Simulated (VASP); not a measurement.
The system is PdPtAu.

```
Pd Pt Au
1.0
     2.84952    0.00000    0.00000
    -1.42476    2.46775    0.00000
     0.00000    0.00000    6.98638
Pd Pt Au
1 1 1
Direct
  0.00000 0.00000 0.33796
  0.66667 0.33333 0.65909
  0.33333 0.66667 0.00295
```

```yaml
Program: VASP 6.6.1
Task: relaxation of cell and atoms
Functional: BLYP
Dispersion: D3(BJ)
Potentials_or_basis: VASP PAW PBE potentials, release 64 (Pd, Pt, Au)
Cutoff: 500 eV
k_mesh: 9 × 9 × 4
Occupations: gaussian, width 0.01 eV
Spin: no spin polarisation
```

At the start: pressure -5.1 GPa; volume 16.38 Å³/atom.

Task: Where does the relaxation end?

Result: Over 8 steps the energy falls by 8.5 meV/atom and the volume is 15.91 Å³/atom (-2.8 %); space group P3m1 (No. 156, to 0.1 Å) before and after.

Step by step:
```csv
step,energy change (eV),largest force (eV/Å),pressure (GPa),volume (Å³)
1,0.0000,0.1993,-5.13,49.13
2,0.0451,0.1661,10.74,45.49
3,-0.0238,0.2004,0.09,47.72
4,-0.0238,0.2001,0.23,47.69
5,-0.0255,0.0389,0.17,47.69
6,-0.0255,0.0041,0.15,47.69
7,-0.0255,0.0021,-0.22,47.79
8,-0.0255,0.0031,0.01,47.73
```

Final structure:
```
Pd Pt Au
1.0
     2.82008    0.00000    0.00000
    -1.41004    2.44226    0.00000
     0.00000    0.00000    6.92977
Pd Pt Au
1 1 1
Cartesian
  2.8201 0.0000 2.3275
  1.4100 0.8141 4.5768
  0.0000 1.6282 0.0255
```

Caveat: the dispersion term is far too large for a dense solid, which distorts pressure and volume; the PAW data sets were made with another functional, which shifts forces and pressure a little.

Run time: the BLYP+D3(BJ) cell relaxation behind this (3 atoms in its input) needed 6.7 min on one MPI rank of Intel Xeon (Emerald Rapids). The command was `mpirun -np 1 vasp_std > vasp.out`. The host was shared with other jobs, which can slow a run.
